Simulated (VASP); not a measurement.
Write the native input for VASP 6.6.1 that does the following.

```
Task                   : relaxation of cell and atoms
Functional             : LDA
Potentials or basis    : VASP PAW LDA potentials, release 64 (Ga_d, P)
Cutoff                 : 500 eV
k mesh                 : 10 × 10 × 10
Occupations            : gaussian, width 0.02 eV
Spin                   : no spin polarisation
Dipole correction      : no
Further INCAR settings : ALGO = Normal; EDIFF = 1e-07; IBRION = 2; EDIFFG = -0.002; NSW = 100; ISIF = 3
```

The structure of GaP lies in POSCAR:

```
GaP
1.0
    0.0000000000      2.7200000000      2.7200000000
    2.7200000000      0.0000000000      2.7200000000
    2.7200000000      2.7200000000      0.0000000000
Ga P
1 1
Direct
    0.0000000000      0.0000000000      0.0000000000
    0.2500000000      0.2500000000      0.2500000000
```

These files were run (other wordings do the same):

INCAR

```
ALGO     = Normal         # electronic algorithm
EDIFF    = 1E-7           # SCF threshold, eV
EDIFFG   = -0.002         # ionic threshold
ENCUT    = 500            # plane-wave cutoff, eV
GGA      = CA             # functional
GGA_COMPAT= False        
IBRION   = 2              # ionic algorithm
ISIF     = 3              # what is computed and relaxed
ISMEAR   = 0              # smearing method
LASPH    = True           # aspherical terms in the spheres
LCHARG   = False          # write CHGCAR
LREAL    = False          # projectors in reciprocal space
LWAVE    = False          # write WAVECAR
NELM     = 120            # most SCF steps
NELMIN   = 4            
NSW      = 100            # ionic steps
PREC     = Accurate       # precision mode
SIGMA    = 0.02           # smearing width, eV
```

KPOINTS

```
k-points
0
Gamma
  10 10 10
```

Potentials or basis: VASP PAW LDA potentials, release 64 (Ga_d, P).

Run with:

```sh
$ cat potpaw_LDA.64/Ga_d/POTCAR potpaw_LDA.64/P/POTCAR > POTCAR
$ mpirun -np 1 vasp_std > vasp.out
```

It gave:

The relaxed volume is 19.61 Å³/atom and the relaxed cell is a = 3.814 Å, b = 3.814 Å, c = 3.814 Å, α = 60.00°, β = 60.00°, γ = 60.00°. The space group after relaxing (to 0.1 Å) is F-43m (No. 216). The energy gained by relaxing is 3.6 meV/atom. The ionic steps are 6 and the pressure after relaxing is 0.0 GPa. The band gap on the k mesh is 1.40 eV (least direct gap 1.90 eV).

Run time: 93 s on 1 thread of Intel Xeon 8481C (shared host), peak memory 0.15 GiB.
